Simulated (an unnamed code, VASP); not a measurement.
**BiB2P in VASP and in the unnamed code**

The input INCAR:

```
SYSTEM = BiB2P
PREC = Accurate ; ENCUT = 520
EDIFF = 1E-6 ; ISMEAR = -1
SIGMA = 0.02 ; LREAL = .False.
LASPH = .True. ; NELM = 60
ALGO = Normal ; ISIF = 2
LWAVE = .False. ; LCHARG = .False.
GGA = PE ; NBANDS = 21
```

File KPOINTS:

```
regular mesh
0
Gamma
  6 6 4
  0 0 0
```

POSCAR

```
BiB2P
1.0
    3.5140884262      0.0000000000      0.0000000000
    0.0000000000      3.5140884262      0.0000000000
    0.0000000000      0.0000000000      5.1029513765
P B Bi
1 2 1
Direct
    0.0000000000      0.0000000000      0.0000000000
    0.0000000000      0.5000000000      0.7962555036
    0.5000000000      0.0000000000      0.2037444964
    0.5000000000      0.5000000000      0.5000000000
```

Input for the unnamed code:

```yaml
crystal:
  lattice:
    - [3.5140884262, 0.0, 0.0]
    - [0.0, 3.5140884262, 0.0]
    - [0.0, 0.0, 5.1029513765]
  atoms:
    - { symbol: P, position: [0.0, 0.0, 0.0] }
    - { symbol: B, position: [0.0, 0.5, 0.7962555036] }
    - { symbol: Bi, position: [0.5, 0.5, 0.5] }
    - { symbol: B, position: [0.5, 0.0, 0.2037444964] }
kpoints:
  mp_grid: { grid: [6, 6, 4] }
hamiltonian:
  xc: pbe
scf:
  occupations: { method: fermi_dirac, width: 0.02 }
  n_extra_bands: 5
output:
  forces: true
  stress: true
  eigenvalues: true
```

Alike in both runs: task single point; functional PBE; k mesh 6 × 6 × 4; occupations fermi-dirac, width 0.02 eV; no spin polarisation.

```csv
,VASP,unnamed code
version,VASP 6.6.1,unnamed code
potentials or method,"VASP PAW PBE potentials, release 64 (P, B, Bi_d)","plane waves, PAW"
plane-wave cutoff (eV),520,420
valence electrons in the cell,26,26
```

|  | VASP | unnamed code | unnamed code less VASP |
| --- | --- | --- | --- |
| pressure (GPa) | -0.1 | 0.0 | +0.12 |
| rms of the force components (eV/Å) | 0.009 | 0.007 | -0.0012 |

Neither program's run includes spin-orbit coupling.

Run times:

|  | VASP | unnamed code |
| --- | --- | --- |
| wall time | not given | 1.5 s |
| run on | 1 core | 2 threads |
| processor | Intel Xeon 6975P-C (Granite Rapids) | Intel Xeon Platinum 8375C (Ice Lake) |
| launch command | `mpirun -np 1 vasp_std > vasp.out` | `dft run input.yaml --threads 2 --pin off --max-ram 2764MiB --backend cpu --events-out ev --progress --plain --runs-dir out` |

Each time is that of a single run on a host shared with other jobs, which can slow it. A time includes anything else that the run computed. The unnamed code was a development build. These times show the scale of the cost.
